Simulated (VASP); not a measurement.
HgSbH4, 6 atoms in the cell. The structure is tetragonal, space group P4/mmm (No. 123). Conventional cell: a = 6.620 Å, b = 6.620 Å, c = 2.579 Å, α = 90.00°, β = 90.00°, γ = 90.00°. Hg (site symmetry 4/mmm) has 2 Hg at 2.58 Å and 4 H at 3.31 Å within 3.4 Å. Within 3.4 Å of Sb (site symmetry 4/mmm) lie 2 Sb at 2.58 Å and 4 H at 3.31 Å. Within 1.7 Å of H (site symmetry mmm) lie 2 H at 1.29 Å. H (site symmetry mmm) has 2 H at 1.29 Å within 1.7 Å. The cell was generated, and may not be a known phase.

| Item | Value |
| --- | --- |
| Program | VASP 6.6.1 |
| Task | single point |
| Functional | PBE |
| Potentials or basis | VASP PAW PBE potentials, release 64 (Hg, Sb, H) |
| Cutoff | 520 eV |
| k mesh | 8 × 8 × 14 |
| Occupations | gaussian, width 0.1 eV |
| Spin | no spin polarisation |
| Dipole correction | no |
| Further INCAR settings | ALGO = Normal; EDIFF = 1e-07; NBANDS = 20 |

Potentials or basis: VASP PAW PBE potentials, release 64 (Hg, Sb, H).

Command:

```console
$ cat potpaw_PBE.64/Hg/POTCAR potpaw_PBE.64/Sb/POTCAR potpaw_PBE.64/H/POTCAR > POTCAR
$ mpirun -np 1 vasp_std > vasp.out
```

Hardware: 1 thread of Intel(R) Xeon(R) 6975P-C (Granite Rapids), with other jobs on the host.

Q: Estimate the wall time of this run.

A: Wall time 99 s on 1 thread of Intel(R) Xeon(R) 6975P-C (Granite Rapids), with other jobs on the host, peak memory 0.42 GiB. Counts: scf iterations 15, k points 120.
